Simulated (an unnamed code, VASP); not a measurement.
## MgZn3Te4 in VASP and in the unnamed code

The input INCAR:

```
SYSTEM = MgZn3Te4
PREC = Accurate
ENCUT = 520
EDIFF = 1E-6
ISMEAR = 0
SIGMA = 0.1
LREAL = .False.
LASPH = .True.
NELM = 100
ALGO = Normal
ISIF = 2
LWAVE = .False.
LCHARG = .False.
GGA = PE
NBANDS = 41
```

Contents of KPOINTS:

```
Automatic mesh
0
Gamma
  4 4 2
  0 0 0
```

File POSCAR:

```
MgZn3Te4
1.0
    4.4234758000      0.0000000000      0.0000000000
    0.0000000000      4.4234758000      0.0000000000
    0.0000000000      0.0000000000     12.5638084000
Mg Zn Te
1 3 4
Direct
    0.5000000000      0.5000000000      0.0000000000
    0.0000000000      0.0000000000      0.7424230000
    0.5000000000      0.5000000000      0.5000000000
    0.0000000000      0.0000000000      0.2575770000
    0.5000000000      0.0000000000      0.3788800000
    0.0000000000      0.5000000000      0.1361600000
    0.5000000000      0.0000000000      0.8638400000
    0.0000000000      0.5000000000      0.6211200000
```

Input for the unnamed code:

```yaml
crystal:
  lattice:
    - [4.4234758, 0.0, 0.0]
    - [0.0, 4.4234758, 0.0]
    - [0.0, 0.0, 12.5638084]
  atoms:
    - { symbol: Mg, position: [0.5, 0.5, 0.0] }
    - { symbol: Zn, position: [0.0, 0.0, 0.742423] }
    - { symbol: Zn, position: [0.5, 0.5, 0.5] }
    - { symbol: Zn, position: [0.0, 0.0, 0.257577] }
    - { symbol: Te, position: [0.5, 0.0, 0.37888] }
    - { symbol: Te, position: [0.0, 0.5, 0.13616] }
    - { symbol: Te, position: [0.5, 0.0, 0.86384] }
    - { symbol: Te, position: [0.0, 0.5, 0.62112] }
basis:
  ecutwfc: 420
kpoints:
  mp_grid: { grid: [4, 4, 2] }
hamiltonian:
  xc: pbe
scf:
  occupations: { method: gaussian, width: 0.1 }
  lower_state_search: "off"
output:
  forces: true
  stress: true
  eigenvalues: true
```

Alike in both runs: task single point; functional PBE; k mesh 4 × 4 × 2; occupations gaussian, width 0.1 eV; no spin polarisation.

|  | VASP | unnamed code |
| --- | --- | --- |
| version | VASP 6.6.1 | unnamed code |
| potentials or method | VASP PAW PBE potentials, release 64 (Mg, Zn, Te) | scalar-relativistic, plane waves, PAW |
| plane-wave cutoff (eV) | 520 | 420 |
| valence electrons in the cell | 62 | 110 |

The unnamed code gave:

| Quantity | Value |
| --- | --- |
| gap on the k mesh at the Fermi level (eV) | 1.28 |
| least direct gap on the mesh (eV) | 1.28 |
| pressure (GPa) | 0.1 |
| traceless stress, the component that is largest in VASP (GPa) | -0.16 |
| rms of the force components (eV/Å) | 0.002 |

Problem. Estimate VASP's values.

Solution. gap on the k mesh at the Fermi level (eV): 1.28; least direct gap on the mesh (eV): 1.28; pressure (GPa): 0.1; traceless stress, the component that is largest in VASP (GPa): -0.16; rms of the force components (eV/Å): 0.005.

Atom by atom the forces differ by 0.003 eV/Å (rms over components). VASP's potentials hold 62 valence electrons a cell and the unnamed code's 110, so a difference there can come from the potentials and not from the codes.

Spin-orbit coupling is off throughout.

Run times:

|  | VASP | unnamed code |
| --- | --- | --- |
| wall time | not given | 3.1 s |
| run on | 1 core | 4 threads |
| processor | Intel Xeon 8259CL | Intel Xeon 6975P-C (Granite Rapids) |
| launch command | `mpirun -np 1 vasp_std > vasp.out` | `dft run input.yaml --threads 4 --pin off --max-ram 8192MiB --backend cpu --events-out ev --progress --plain --runs-dir out` |

Each run was timed once on a host shared with other jobs, which can slow it. A time includes anything else that the run computed. The unnamed code was a development build.
